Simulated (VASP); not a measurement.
Wanted: the native input for a VASP 6.6.1 run.

```yaml
Task: relaxation of cell and atoms
Functional: PBE
Potentials_or_basis: VASP PAW PBE potentials, release 64 (B_h, C_h)
Cutoff: 1300 eV
k_mesh: 12 × 12 × 6
Occupations: gaussian, width 0.1 eV
Spin: no spin polarisation
Dipole_correction: no
Further_INCAR_settings: ALGO = Normal; EDIFF = 1e-07; IBRION = 2; EDIFFG = -0.01; NSW = 100; ISIF = 3
```

The structure of BC5 lies in POSCAR:

```
BC5
1.0
    3.0601385491      0.0000000000      0.0000000000
   -1.5300692745      2.6501577226      0.0000000000
    0.0000000000      0.0000000000      7.7851708338
B C
1 5
Direct
    0.0000000000      0.0000000000      0.0000000000
    0.5000000000      0.0000000000      0.5000000000
    0.5000000000      0.5000000000      0.5000000000
    0.0000000000      0.5000000000      0.5000000000
    0.3333333333      0.6666666667      0.0000000000
    0.6666666667      0.3333333333      0.0000000000
```

The cell was generated, and may not be a known phase.

These files were run (other wordings do the same):

INCAR

```
PREC = Accurate
ENCUT = 1300
EDIFF = 1E-7
ISMEAR = 0
SIGMA = 0.1
LREAL = False
LASPH = True
NELM = 120
ALGO = Normal
ISIF = 3
LWAVE = False
LCHARG = False
GGA = PE
IBRION = 2
NSW = 100
EDIFFG = -0.01
GGA_COMPAT = False
NELMIN = 4
```

KPOINTS

```
Automatic mesh
0
Gamma
  12 12 6
```

Potentials or basis: VASP PAW PBE potentials, release 64 (B_h, C_h).

The run is started by

```sh
$ cat potpaw_PBE.64/B_h/POTCAR potpaw_PBE.64/C_h/POTCAR > POTCAR
$ mpirun -np 1 vasp_std > vasp.out
```

Results of the run:

| Item | Value |
| --- | --- |
| Relaxed volume | 10.78 Å³/atom |
| Relaxed cell | a = 3.042 Å, b = 3.042 Å, c = 8.069 Å, α = 90.00°, β = 90.00°, γ = 120.00° |
| Space group after relaxing (to 0.1 Å) | P6/mmm (No. 191) |
| Energy gained by relaxing | 1.5 meV/atom |
| Ionic steps | 9 |
| Pressure after relaxing | 0.1 GPa |
| Band gap on the k mesh | zero (an odd number of electrons rules out a gap without spin polarisation) |

Caveat: this functional lacks dispersion, which binds layers or chains, so the pressure and a relaxed spacing across them are unreliable; an odd number of electrons without spin polarisation forces a metal; a magnetic or distorted state may lie lower.

Run time: 32 min on 1 thread of Intel(R) Xeon(R) Platinum 8259CL CPU @ 2.50GHz (Skylake/Cascade Lake), with other jobs on the host, peak memory 0.52 GiB.
